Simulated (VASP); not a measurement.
Wanted: the native input for a VASP 6.6.1 run.

```
Task                   : relaxation of cell and atoms
Functional             : PBE
Potentials or basis    : VASP PAW PBE potentials, release 64 (Zr_sv, N)
Cutoff                 : 600 eV
k mesh                 : 16 × 16 × 16
Occupations            : fermi-dirac, width 0.08 eV
Spin                   : no spin polarisation
Dipole correction      : no
Further INCAR settings : ALGO = Normal; EDIFF = 1e-07; IBRION = 2; EDIFFG = -0.005; NSW = 60; ISIF = 3
```

The structure of ZrN (rocksalt type) lies in POSCAR:

```
ZrN
1.0
    0.0000000000      2.1544346900      2.1544346900
    2.1544346900      0.0000000000      2.1544346900
    2.1544346900      2.1544346900      0.0000000000
Zr N
1 1
Direct
    0.0000000000      0.0000000000      0.0000000000
    0.5000000000      0.5000000000      0.5000000000
```

The input as run:

INCAR

```
PREC = Accurate
ENCUT = 600
EDIFF = 1E-7
ISMEAR = -1
SIGMA = 0.08
LREAL = F
LASPH = T
NELM = 120
ALGO = Normal
ISIF = 3
LWAVE = F
LCHARG = F
GGA = PE
IBRION = 2
NSW = 60
EDIFFG = -0.005
GGA_COMPAT = F
NELMIN = 4
```

KPOINTS

```
regular mesh
0
Gamma
  16 16 16
```

Potentials or basis: VASP PAW PBE potentials, release 64 (Zr_sv, N).

The run is started by

```console
$ cat potpaw_PBE.64/Zr_sv/POTCAR potpaw_PBE.64/N/POTCAR > POTCAR
$ mpirun -np 1 vasp_std > vasp.out
```

Results of the run:

The relaxed volume is 12.14 Å³/atom, the relaxed cell is a = 3.250 Å, b = 3.250 Å, c = 3.250 Å, α = 60.00°, β = 60.00°, γ = 60.00° and the space group after relaxing (to 0.1 Å) is Fm-3m (No. 225). The pressure after relaxing is 0.0 GPa and the band gap on the k mesh is zero (an odd number of electrons rules out a gap without spin polarisation).

Caveat: the volume moved by over 15 % at a fixed basis, so the end points are rough; an odd number of electrons without spin polarisation forces a metal; a magnetic or distorted state may lie lower.

It took 54 s on 1 thread of Intel(R) Xeon(R) 6975P-C (Granite Rapids), with other jobs on the host, peak memory 0.18 GiB.
